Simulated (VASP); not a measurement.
Cu, 28 atoms in the cell. The cell holds a slab with vacuum, 28 atoms: a = 7.467 Å, b = 7.467 Å, c = 15.520 Å, α = 90.00°, β = 90.00°, γ = 90.00°. 

```yaml
Program: VASP 6.6.1
Task: single point
Functional: LDA
Potentials_or_basis: VASP PAW LDA potentials, release 64 (Cu)
Cutoff: 520 eV
k_mesh: 3 × 3 × 1
Occupations: gaussian, width 0.1 eV
Spin: no spin polarisation
Dipole_correction: no
Further_INCAR_settings: ALGO = Normal; EDIFF = 1e-06; NBANDS = 174; NELMDL = -8
```

Potentials or basis: VASP PAW LDA potentials, release 64 (Cu).

Run with:

```sh
$ cat potpaw_LDA.64/Cu/POTCAR > POTCAR
$ mpirun -np 1 vasp_std > vasp.out
```

Hardware: 1 thread of Intel(R) Xeon(R) 6975P-C (Granite Rapids), on a shared host.

Q: Estimate the wall time of this run.

A: Run time: 33 min on 1 thread of Intel(R) Xeon(R) 6975P-C (Granite Rapids), on a shared host, peak memory 0.73 GiB. Counts: scf iterations 32, k points 4.
